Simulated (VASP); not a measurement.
The system is InSb.

```
In Sb
1.0
     5.35700    0.00000    0.00000
     0.00000    5.71200    0.00000
     0.00000    0.00000    3.06300
In Sb
2 2
Direct
  0.00000 0.00000 0.00000
  0.50000 0.50000 0.00000
  0.50000 0.00000 0.83500
  0.00000 0.50000 0.16500
```

- Program: VASP 6.6.1
- Task: relaxation of the atoms
- Functional: PBE
- Potentials or basis: VASP PAW PBE potentials, release 64 (In_d, Sb)
- Cutoff: 520 eV
- k mesh: 9 × 8 × 15
- Occupations: fermi-dirac, width 0.05 eV
- Spin: no spin polarisation

At the start: pressure 17.6 GPa; volume 23.43 Å³/atom.

Task: How do energy, volume and symmetry change on relaxing?

Result: Over 12 steps the energy falls by 144.2 meV/atom at a fixed cell; space group Pmmn (No. 59, to 0.1 Å) before and after.

Step by step:
| step | energy change (eV) | largest force (eV/Å) | pressure (GPa) |
| --- | --- | --- | --- |
| 1 | 0.0000 | 0.7490 | 17.62 |
| 2 | -0.0607 | 0.7394 | 17.27 |
| 3 | -0.2359 | 0.6597 | 16.22 |
| 4 | -0.4895 | 0.2810 | 14.27 |
| 5 | -0.3760 | 0.4033 | 12.80 |
| 6 | -0.5313 | 0.1756 | 13.12 |
| 7 | -0.5403 | 0.1206 | 13.37 |
| 8 | -0.5458 | 0.1066 | 13.36 |
| 9 | -0.5588 | 0.0675 | 13.29 |
| 10 | -0.5711 | 0.0830 | 13.36 |
| 11 | -0.5718 | 0.0926 | 13.37 |
| 12 | -0.5769 | 0.0109 | 13.52 |

Final structure:
```
In Sb
1.0
     5.35700    0.00000    0.00000
     0.00000    5.71200    0.00000
     0.00000    0.00000    3.06300
In Sb
2 2
Direct
  0.00000 0.00000 0.14895
  0.50000 0.50000 0.85105
  0.50000 0.00000 0.70333
  0.00000 0.50000 0.29667
```

The PBE relaxation behind this (4 atoms in its input) needed 5 min of wall time on 4 MPI ranks of Intel Xeon 6975P-C (Granite Rapids). The command was `mpirun -np 4 vasp_std > vasp.out`. The host was shared with other jobs, which can slow a run.
